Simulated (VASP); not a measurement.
# Y (R-3m) in VASP: further runs

The runs below take Y through single point, with LDA.

All numbers are computed with VASP 6.6.1; they aren't measurements. Logs are shortened: lines on timing, memory, paths and dates and some standing lists are left out, and cuts for length are marked.

**1. The cell of the first run**

The structure is trigonal, space group R-3m (No. 166). The conventional cell has a = 3.939 Å, b = 3.939 Å, c = 6.851 Å, α = 90.00°, β = 90.00°, γ = 120.00°. Y (site symmetry -3m) has 12 Y at 3.22 to 3.94 Å within 4.2 Å.

**2. Single point, LDA**

Contents of INCAR:

```
SYSTEM = Y
ALGO     = Normal         ! electronic algorithm
EDIFF    = 1E-6           ! SCF threshold, eV
ENCUT    = 520            ! plane-wave cutoff, eV
ISIF     = 2              ! what is computed and relaxed
ISMEAR   = 0              ! smearing method
LASPH    = .True.         ! aspherical terms in the spheres
LCHARG   = .False.        ! write CHGCAR
LREAL    = .False.        ! projectors in reciprocal space
LWAVE    = .False.        ! write WAVECAR
NBANDS   = 12             ! bands
NELM     = 100            ! most SCF steps
PREC     = Accurate       ! precision mode
SIGMA    = 0.15           ! smearing width, eV
```

Contents of KPOINTS:

```
k-points
0
Gamma
  18 18 18
  0 0 0
```

Contents of POSCAR:

```
Y
1.0
   -0.5385346881      2.2469895608      2.2469895608
    2.2469895608     -0.5385346881      2.2469895608
    2.2469895608      2.2469895608     -0.5385346881
Y
1
Direct
    0.0000000000      0.0000000000      0.0000000000
```

Potentials or basis: VASP PAW LDA potentials, release 64 (Y_sv).

Run with:

```
cat potpaw_LDA.64/Y_sv/POTCAR > POTCAR
mpirun -np 1 vasp_std > vasp.out
```

OUTCAR:

```text
SYSTEM = Y
   EDIFF = 1E-6
   ENCUT = 520
   ISIF = 2
   ISMEAR = 0
   LASPH = .True.
   LREAL = .False.
   NELM = 100
   PREC = Accurate

 ion  position               nearest neighbor table
   1  0.000  0.000  0.000-

  LATTYP: Found a trigonal (rhomboedric) cell.
 ALAT       =     3.2230333202
 COS(alpha) =     0.2530624440

  Lattice vectors:

 A1 = (  -0.5385346881,   2.2469895608,   2.2469895608)
 A2 = (   2.2469895608,  -0.5385346881,   2.2469895608)
 A3 = (   2.2469895608,   2.2469895608,  -0.5385346881)

Analysis of symmetry for initial positions (statically):
=====================================================================
 Subroutine PRICEL returns:
 Original cell was already a primitive cell.

 Routine SETGRP: Setting up the symmetry group for a
 trigonal (rhombohedral) supercell.

 Subroutine GETGRP returns: Found 12 space group operations
 (whereof 12 operations were pure point group operations)
 out of a pool of 12 trial point group operations.

The static configuration has the point symmetry D_3d.

Analysis of symmetry for dynamics (positions and initial velocities):
=====================================================================
 Subroutine PRICEL returns:
 Original cell was already a primitive cell.

 Routine SETGRP: Setting up the symmetry group for a
 trigonal (rhombohedral) supercell.

 Subroutine GETGRP returns: Found 12 space group operations
 (whereof 12 operations were pure point group operations)
 out of a pool of 12 trial point group operations.

The dynamic configuration has the point symmetry D_3d.

 Subroutine INISYM returns: Found 12 space group operations
 (whereof 12 operations are pure point group operations),
 and found     1 'primitive' translations

----------------------------------------------------------------------------------------

                                     Primitive cell

  volume of cell :      30.6909

  direct lattice vectors                    reciprocal lattice vectors
    -0.538534688  2.246989561  2.246989561    -0.155060536  0.203938313  0.203938313
     2.246989561 -0.538534688  2.246989561     0.203938313 -0.155060536  0.203938313
     2.246989561  2.246989561 -0.538534688     0.203938313  0.203938313 -0.155060536

  length of vectors
     3.223033320  3.223033320  3.223033320     0.327452960  0.327452960  0.327452960

  position of ions in fractional coordinates (direct lattice)
     0.000000000  0.000000000  0.000000000

  ion indices of the primitive-cell ions
   primitive index   ion index
                 1           1

----------------------------------------------------------------------------------------

 KPOINTS: k-points

Automatic generation of k-mesh.
 Grid dimensions read from file:
 generate k-points for:   18   18   18

 Generating k-lattice:

  Cartesian coordinates                     Fractional coordinates (reciprocal lattice)
    -0.008614474  0.011329906  0.011329906     0.055555556  0.000000000  0.000000000
     0.011329906 -0.008614474  0.011329906     0.000000000  0.055555556  0.000000000
     0.011329906  0.011329906 -0.008614474     0.000000000  0.000000000  0.055555556

  Length of vectors
     0.018191831  0.018191831  0.018191831

  Shift w.r.t. Gamma in fractional coordinates (k-lattice)
     0.000000000  0.000000000  0.000000000

 Subroutine IBZKPT returns following result:
 ===========================================

 Found    580 irreducible k-points:

 Following reciprocal coordinates:
            Coordinates               Weight
  0.000000  0.000000  0.000000      1.000000
  0.055556  0.000000  0.000000      6.000000
  0.111111  0.000000  0.000000      6.000000
  0.166667  0.000000  0.000000      6.000000
  0.222222  0.000000  0.000000      6.000000
  0.277778  0.000000  0.000000      6.000000
[... 16 lines left out ...]
 -0.277778  0.055556  0.000000     12.000000
 -0.222222  0.055556 -0.000000     12.000000
 [... further k-points ...]
   k-points           NKPTS =    580   k-points in BZ     NKDIM =    580   number of bands    NBANDS=     12
   number of dos      NEDOS =    301   number of ions     NIONS =      1
   total plane-waves  NPLWV =  13824
   dimension x,y,z NGX =    24 NGY =   24 NGZ =   24
   dimension x,y,z NGXF=    48 NGYF=   48 NGZF=   48
   ions per type =               1
   NGX,Y,Z   is equivalent  to a cutoff of  12.38, 12.38, 12.38 a.u.
   NGXF,Y,Z  is equivalent  to a cutoff of  24.76, 24.76, 24.76 a.u.
 SYSTEM =  Y
   PREC   = accura    normal or accurate (medium, high low for compatibility)
   ISTART =      0    job   : 0-new  1-cont  2-samecut
   ICHARG =      2    charge: 1-file 2-atom 10-const
   ISPIN  =      1    spin polarized calculation?
   LNONCOLLINEAR =      F non collinear calculations
   LSORBIT =      F    spin-orbit coupling
   LASPH  =      T    aspherical Exc in radial PAW
   ENCUT  =  520.0 eV  38.22 Ry    6.18 a.u.   5.99  5.99  5.99*2*pi/ulx,y,z
   NELM   =    100;   NELMIN=  2; NELMDL= -5     # of ELM steps
   EDIFF  = 0.1E-05   stopping-criterion for ELM
   LREAL  =      F    real-space projection
   EDIFFG = 0.1E-04   stopping-criterion for IOM
   NSW    =      0    number of steps for IOM
   IBRION =     -1    ionic relax: 0-MD 1-quasi-New 2-CG
   NFREE  =      0    steps in history (QN), initial steepest desc. (CG)
   ISIF   =      2    stress and relaxation
   ISYM   =      2    0-nonsym 1-usesym 2-fastsym
   POTIM  = 0.5000    time-step for ionic-motion
   TEBEG  =    0.0;   TEEND  =   0.0 temperature during run
   PSTRESS=    0.0 pullay stress
   NELECT =      11.0000    total number of electrons
   NUPDOWN=      -1.0000    fix difference up-down
   EMIN   =  10.00;   EMAX   =-10.00  energy-range for DOS
   EFERMI =   0.00;   METHOD = LEGACY
   ISMEAR =     0;   SIGMA  =   0.15  broadening in eV -4-tet -1-fermi 0-gaus
   EFERMI_NEDOS =   21; number of points for ismear=-14 and -15
   IALGO  =     38    algorithm
   IMIX   =      4    mixing-type and parameters
     AMIX     =   0.40;   BMIX     =  1.00
     AMIX_MAG =   1.60;   BMIX_MAG =  1.00
  volume/ion in A,a.u.               =      30.69       207.11
  Fermi-wavevector in a.u.,A,eV,Ry     =   1.162883  2.197530 18.399114  1.352297
  Thomas-Fermi vector in A             =   2.299439
   LORBIT       =      0    0 simple, 1 ext, 2 COOP (PROOUT), +10 PAW based schemes
   GGA     = CA    functional components
   LHFCALC =     F    Hartree Fock is set to
   AEXX    =    0.0000 exact exchange contribution
   IVDW    =     0    specifies the selected vdW correction
   LEPSILON=     F    determine dielectric tensor
   LRPA    =     F    only Hartree local field effects (RPA)
 non-spin polarized calculation
 Gauss-broadening in eV      SIGMA  =   0.15
  energy-cutoff  :      520.00
  volume of cell :       30.69
 maximum number of plane-waves:       857
   NGX = 11   NGY = 11   NGZ = 11

 number of electron      11.0000001 magnetization

 Free energy of the ion-electron system (eV)
  ---------------------------------------------------
  ext. energy  EPLUGINS =         0.00000000
  ---------------------------------------------------
  free energy    TOTEN  =        -6.52888858 eV

  energy without entropy =       -6.50651121  energy(sigma->0) =       -6.51769990

 E-fermi :   3.1682     XC(G=0):  -9.8803

 val. band max:        3.1662799212   @ k =   0.2778   0.2778   0.0556
 cond. band min:       3.1685100296   @ k =  -0.2222  -0.2222   0.1111
 fundamental gap:      0.0022301084
 Fermi energy:         3.1682441971

 k-point     1 :       0.0000    0.0000    0.0000
  band No.  band energies     occupation
      1     -39.3160      2.00000
      2     -19.0517      2.00000
      3     -19.0517      2.00000
      4     -18.8938      2.00000
      5      -1.5400      2.00000
      6       3.1789      0.91962
      7       3.1789      0.91962
      8       7.7525      0.00000
      9       7.9648      0.00000
     10       7.9648      0.00000
     11      12.5952      0.00000
     12      14.7281      0.00000

 k-point     2 :       0.0556    0.0000    0.0000
  band No.  band energies     occupation
      1     -39.3132      2.00000
      2     -19.0697      2.00000
      3     -19.0504      2.00000
      4     -18.9034      2.00000
      5      -1.4669      2.00000
      6       3.1950      0.80061
      7       3.2115      0.68326
      8       7.6984      0.00000
      9       7.8770      0.00000
     10       7.9339      0.00000
     11      12.7555      0.00000
     12      14.5620      0.00000

 k-point     3 :       0.1111    0.0000    0.0000
  band No.  band energies     occupation
      1     -39.3054      2.00000
      2     -19.1315      2.00000
      3     -19.0468      2.00000
      4     -18.9203      2.00000
      5      -1.2548      2.00000
      6       3.2393      0.50274
      7       3.2985      0.21954
      8       7.5565      0.00000
      9       7.6527      0.00000
     10       7.8781      0.00000
     11      13.1640      0.00000
     12      14.1095      0.00000
[... 286 lines left out ...]
 k-point    23 :      -0.2778    0.0556    0.0000
  band No.  band energies     occupation
      1     -39.2589      2.00000
      2     -19.5318      2.00000
      3     -19.0453      2.00000
      4     -18.9478      2.00000
      5       0.1113      2.00000
      6       3.4130      0.02100
      7       3.5540      0.00028
      8       7.0736      0.00000
      9       7.5237      0.00000
     10       7.6538      0.00000
     11      11.7876      0.00000
     12      14.5631      0.00000

 k-point    24 :      -0.2222    0.0556   -0.0000
  band No.  band energies     occupation
      1     -39.2747      2.00000
      2     -19.3869      2.00000
      3     -19.0525      2.00000
      4     -18.9477      2.00000
      5      -0.3505      2.00000
      6       3.3608      0.06944
      7       3.4981      0.00187
      8       7.1502      0.00000
      9       7.5671      0.00000
     10       7.6906      0.00000
     11      12.4269      0.00000
     12      14.3438      0.00000

 [... further k-points ...]

------------------------ aborting loop because EDIFF is reached ----------------------------------------

  FORCE on cell =-STRESS in cart. coord.  units (eV):
  Direction    XX          YY          ZZ          XY          YZ          ZX
  --------------------------------------------------------------------------------------
  -------------------------------------------------------------------------------------
  Total       -0.0269322     -0.0269322     -0.0269322      0.9797685      0.9797685      0.9797685
  in kB       -1.4059602     -1.4059602     -1.4059602     51.1475542     51.1475542     51.1475542
  external PRESSURE =      -1.4059602 kB  Pullay stress =       0.0000000 kB

 VOLUME and BASIS-vectors are now :
 -----------------------------------------------------------------------------
  energy-cutoff  :      520.00
  volume of cell :       30.69
      direct lattice vectors                 reciprocal lattice vectors
    -0.538534688  2.246989561  2.246989561    -0.155060536  0.203938313  0.203938313
     2.246989561 -0.538534688  2.246989561     0.203938313 -0.155060536  0.203938313
     2.246989561  2.246989561 -0.538534688     0.203938313  0.203938313 -0.155060536

 POSITION                                       TOTAL-FORCE (eV/Angst)
 -----------------------------------------------------------------------------------
      0.00000      0.00000      0.00000         0.000000     -0.000000      0.000000
 -----------------------------------------------------------------------------------
    total drift:                                0.000000      0.000000     -0.000000

  FREE ENERGIE OF THE ION-ELECTRON SYSTEM (eV)
  ---------------------------------------------------
  free  energy   TOTEN  =        -6.5288885847 eV

  energy  without entropy=       -6.5065112066  energy(sigma->0) =       -6.51769990
```

It took 82 s on 1 thread of Intel Xeon Platinum 8488C (Sapphire Rapids), shared host; peak memory 0.34 GiB.

Results:

| Property | Result |
| --- | --- |
| Free energy | -6.5289 eV |
| Pressure | -0.1 GPa |
| Band gap on the k mesh | zero (an odd number of electrons rules out a gap without spin polarisation) |

Levels at points of the mesh, in eV from the Fermi level:
| k point | band 1 | band 2 | band 3 | band 4 | band 5 | band 6 | band 7 | band 8 | band 9 | band 10 |
| --- | --- | --- | --- | --- | --- | --- | --- | --- | --- | --- |
| (0.00, 0.00, 0.00) | -42.48 | -22.22 | -22.22 | -22.06 | -4.71 | 0.01 | 0.01 | 4.58 | 4.80 | 4.80 |
| (0.50, 0.00, 0.00) | -42.39 | -23.03 | -22.18 | -22.10 | -2.02 | 0.22 | 0.44 | 3.79 | 4.34 | 4.42 |
| (0.50, 0.50, 0.00) | -42.31 | -23.03 | -22.73 | -22.12 | -1.96 | -0.70 | 2.88 | 4.48 | 4.53 | 6.08 |
| (0.50, 0.50, 0.50) | -42.25 | -23.09 | -22.60 | -22.60 | -1.75 | 0.36 | 0.36 | 3.74 | 6.87 | 6.87 |

**3. Single point, LDA**

Contents of INCAR:

```
ALGO     = Normal         # electronic algorithm
EDIFF    = 1E-7           # SCF threshold, eV
ENCUT    = 520            # plane-wave cutoff, eV
GGA      = CA             # functional
ISIF     = 2              # what is computed and relaxed
ISMEAR   = 0              # smearing method
LASPH    = True           # aspherical terms in the spheres
LCHARG   = False          # write CHGCAR
LREAL    = False          # projectors in reciprocal space
LWAVE    = False          # write WAVECAR
NBANDS   = 12             # bands
NELM     = 100            # most SCF steps
PREC     = Accurate       # precision mode
SIGMA    = 0.15           # smearing width, eV
```

Contents of KPOINTS:

```
k-points
0
Gamma
  18 18 18
```

Contents of POSCAR:

```
Y
1.0
    1.3148972047      3.2872430118      3.2872430118
    3.2872430118      1.3148972047      3.2872430118
    3.2872430118      3.2872430118      1.3148972047
Y
1
Direct
    0.0000000000      0.0000000000      0.0000000000
```

Potentials or basis: VASP PAW LDA potentials, release 64 (Y_sv).

Run with:

```
cat potpaw_LDA.64/Y_sv/POTCAR > POTCAR
mpirun -np 1 vasp_std > vasp.out
```

Run time: 6 min. Hardware: 1 thread of Intel Xeon Platinum 8488C (Sapphire Rapids), shared host; peak memory 0.39 GiB.

The run converged. Its results:

| Property | Result |
| --- | --- |
| Free energy | -5.1340 eV |
| Pressure | 12.5 GPa |
| Band gap on the k mesh | zero (an odd number of electrons rules out a gap without spin polarisation) |

Stress tensor (GPa, compression positive):
```
 12.47 -12.47 -12.47
-12.47  12.47 -12.47
-12.47 -12.47  12.47
```

Levels at points of the mesh, in eV from the Fermi level:
| k point | band 2 | band 3 | band 4 | band 5 | band 6 | band 7 | band 8 | band 9 | band 10 | band 11 |
| --- | --- | --- | --- | --- | --- | --- | --- | --- | --- | --- |
| (0.00, 0.00, 0.00) | -22.09 | -20.37 | -20.37 | -3.30 | -0.85 | 2.84 | 2.84 | 4.87 | 7.62 | 7.62 |
| (0.50, 0.00, 0.00) | -23.81 | -21.42 | -21.16 | -2.19 | -0.66 | 3.32 | 4.53 | 5.69 | 9.28 | 10.74 |
| (0.50, 0.50, 0.00) | -23.80 | -21.43 | -21.16 | -2.18 | -1.01 | 4.38 | 5.15 | 5.89 | 7.89 | 10.75 |
| (0.50, 0.50, 0.50) | -22.12 | -20.37 | -20.37 | -2.36 | -0.23 | 1.95 | 2.83 | 2.83 | 7.67 | 7.67 |

Caveat: the cell stands under pressure.

**4. Single point, LDA**

Contents of INCAR:

```
SYSTEM = Y
PREC     = Accurate       ! precision mode
ENCUT    = 520            ! plane-wave cutoff, eV
EDIFF    = 1E-6           ! SCF threshold, eV
ISMEAR   = 0              ! smearing method
SIGMA    = 0.15           ! smearing width, eV
LREAL    = .FALSE.        ! projectors in reciprocal space
LASPH    = .TRUE.         ! aspherical terms in the spheres
NELM     = 100            ! most SCF steps
ALGO     = Normal         ! electronic algorithm
ISIF     = 2              ! what is computed and relaxed
LWAVE    = .FALSE.        ! write WAVECAR
LCHARG   = .TRUE.         ! write CHGCAR
LELF     = .TRUE.         ! ELF
LVHAR    = .TRUE.       
NBANDS   = 12             ! bands
```

Contents of KPOINTS:

```
Automatic mesh
0
G
  18 18 18
  0 0 0
```

Contents of POSCAR:

```
Y
1.0
   -0.7856782099      2.1606150773      2.1606150773
    2.1606150773     -0.7856782099      2.1606150773
    2.1606150773      2.1606150773     -0.7856782099
Y
1
Direct
    0.0000000000      0.0000000000      0.0000000000
```

Run with:

```
cat potpaw_LDA.64/Y_sv/POTCAR > POTCAR
mpirun -np 1 vasp_std > vasp.out
```

Run time: 66 s. Hardware: 1 thread of Intel Xeon Platinum 8488C (Sapphire Rapids), shared host; peak memory 0.33 GiB.

The run converged. Its results:

* Free energy: -6.2766 eV
* Pressure: 0.2 GPa
* Band gap on the k mesh: zero (an odd number of electrons rules out a gap without spin polarisation)

Stress tensor (GPa, compression positive):
```
0.22 2.44 2.44
2.44 0.22 2.44
2.44 2.44 0.22
```

Levels at points of the mesh, in eV from the Fermi level:
```tsv
k point	band 2	band 3	band 4	band 5	band 6	band 7	band 8	band 9
(0.00, 0.00, 0.00)	-22.17	-22.17	-22.06	-4.62	-0.56	-0.56	5.50	5.50
(0.50, 0.00, 0.00)	-23.11	-22.09	-22.02	-1.82	0.04	0.37	3.19	3.49
(0.50, 0.50, 0.00)	-23.05	-22.87	-21.99	-2.10	-0.10	3.43	3.78	4.02
(0.50, 0.50, 0.50)	-23.02	-22.74	-22.74	-1.46	-0.23	-0.23	5.28	7.58
```

**5. Overview**

```tsv
cell	gap on the mesh (eV)	pressure (GPa)
a = 3.223 Å, angles 75.3°, 1 atom	none	-0.1
a = 4.831 Å, angles 33.6°, 1 atom	none	12.5
a = 3.155 Å, angles 82.7°, 1 atom	none	0.2
```

Alike in all rows: task single point; level LDA; potentials or basis VASP PAW LDA potentials, release 64 (Y_sv); no spin polarisation; k mesh 18 × 18 × 18; cutoff (eV) 520; smearing gaussian 0.15 eV.

Caveats: the cell stands under pressure (at least some runs).

Absolute energies hang on the potentials; compare differences alone.
